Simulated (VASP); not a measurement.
**W: relaxation of cell and atoms with PBE**

W:

```
CELL_PARAMETERS angstrom
-1.59814 1.59814 1.59814
1.59814 -1.59814 1.59814
1.59814 1.59814 -1.59814
ATOMIC_POSITIONS crystal
W 0.00000 0.00000 0.00000
```

```yaml
Program: VASP 6.6.1
Task: relaxation of cell and atoms
Functional: PBE
Potentials_or_basis: VASP PAW PBE potentials, release 64 (W_sv)
Cutoff: 500 eV
k_mesh: 18 × 18 × 18
Occupations: gaussian, width 0.1 eV
Spin: no spin polarisation
Dipole_correction: no
Further_INCAR_settings: ALGO = Normal; EDIFF = 1e-07; IBRION = 2; EDIFFG = -0.003; NSW = 50; ISIF = 3
```

```json
{
 "Relaxed volume": "16.16 Å³/atom",
 "Relaxed cell": "a = 2.758 Å, b = 2.758 Å, c = 2.758 Å, α = 109.47°, β = 109.47°, γ = 109.47°",
 "Space group after relaxing (to 0.1 Å)": "Im-3m (No. 229)",
 "Energy gained by relaxing": "1.7 meV/atom",
 "Ionic steps": "4",
 "Pressure after relaxing": "0.0 GPa",
 "Band gap on the k mesh": "zero (bands 7 and 8 overlap by 6.23 eV)"
}
```

Step by step:
```tsv
step	energy change (eV)	largest force (eV/Å)	pressure (GPa)	volume (Å³)
1	0.0000	0.0000	-3.11	16.33
2	0.0187	0.0000	11.88	15.59
3	-0.0017	0.0000	-0.05	16.16
4	-0.0017	0.0000	0.02	16.16
```

Final structure:
```
W
1.0
    -1.59259    1.59259    1.59259
     1.59259   -1.59259    1.59259
     1.59259    1.59259   -1.59259
W
1
Direct
  0.00000 0.00000 0.00000
```

Levels at points of the mesh, in eV from the Fermi level:
```tsv
k point	band 5	band 6	band 7	band 8	band 9	band 10
(0.00, 0.00, 0.00)	-9.53	-1.19	-1.19	-1.19	2.22	2.22
(0.50, 0.00, 0.00)	-6.15	-3.47	0.61	2.10	3.06	5.99
(0.50, 0.50, 0.50)	-5.68	-5.68	5.03	5.03	5.03	8.10
```

Wall time 54 s on 1 thread of Intel Xeon 8481C (shared host), peak memory 0.16 GiB.

Caveat: spin-orbit coupling is left out, which moves the levels of the heavy elements.
